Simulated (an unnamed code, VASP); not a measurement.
One calculation of CoSi2, two programs

Contents of INCAR:

```
  ALGO = Normal
  EDIFF = 1E-7
  ENCUT = 520
  GGA = PE
  ISIF = 2
  ISMEAR = 0
  LASPH = T
  LCHARG = F
  LREAL = F
  LWAVE = F
  NBANDS = 16
  NELM = 60
  PREC = Accurate
  SIGMA = 0.15
```

KPOINTS

```
k-points
0
Gamma
  16 16 16
```

POSCAR

```
CoSi2
1.0
    0.0000000000      2.5593418002      2.6799390578
    2.6799390578      0.0000000000      2.6799390578
    2.6799390578      2.5593418002      0.0000000000
Co Si
1 2
Direct
    0.0000000000      0.0000000000      0.0000000000
    0.2500000000      0.2500000000      0.2500000000
    0.7500000000      0.7500000000      0.7500000000
```

Input for the unnamed code:

```yaml
crystal:
  lattice:
    - [0.0, 2.5593418002, 2.6799390578]
    - [2.6799390578, 0.0, 2.6799390578]
    - [2.6799390578, 2.5593418002, 0.0]
  atoms:
    - { symbol: Co, position: [0.0, 0.0, 0.0] }
    - { symbol: Si, position: [0.25, 0.25, 0.25] }
    - { symbol: Si, position: [0.75, 0.75, 0.75] }
basis:
  ecutwfc: 420
kpoints:
  mp_grid: { grid: [16, 16, 16] }
hamiltonian:
  xc: pbe
scf:
  occupations: { method: gaussian, width: 0.15 }
output:
  forces: true
  stress: true
  eigenvalues: true
  write_density: true
  write_potential: true
  elf: true
  volumetric_format: npy
```

Change from the starting cell: strain -0.0450 x Voigt [0, 1, 0, 0, 0, 0], atoms carried along.

Alike in both runs: task single point; functional PBE; k mesh 16 × 16 × 16; occupations gaussian, width 0.15 eV; no spin polarisation.

|  | VASP | unnamed code |
| --- | --- | --- |
| version | VASP 6.6.1 | unnamed code |
| potentials or method | VASP PAW PBE potentials, release 64 (Co, Si) | scalar-relativistic, plane waves, PAW |
| plane-wave cutoff (eV) | 520 | 420 |
| valence electrons in the cell | 17 | 25 |

|  | VASP | unnamed code | unnamed code less VASP |
| --- | --- | --- | --- |
| gap on the k mesh at the Fermi level (eV) | none | none | - |
| pressure (GPa) | 9.1 | 9.3 | +0.17 |
| traceless stress, the component that is largest in VASP (GPa) | 3.55 | 3.56 | +0.008 |

A gap of «none» marks a metal or a gap that the smearing closes. The functional is the same, so the differences come from potentials, cutoffs and numerics. VASP's potentials hold 17 valence electrons a cell and the unnamed code's 25, so a difference there can come from the potentials and not from the codes.

Time and hardware:

|  | unnamed code | VASP |
| --- | --- | --- |
| wall time | 13 s | not given |
| run on | 1 thread | 1 core |
| processor | AMD EPYC 7R43 (Zen 3) | Intel Xeon 6975P-C (Granite Rapids) |
| launch command | `dft run input.yaml --threads 1 --pin off --max-ram 2560MiB --backend cpu --events-out ev --progress --plain --runs-dir out` | `mpirun -np 1 vasp_std > vasp.out` |

Each run was timed once on a shared host, so it is rough. A run may also have computed things that aren't shown. The unnamed code was a development build. These times show the scale of the cost.
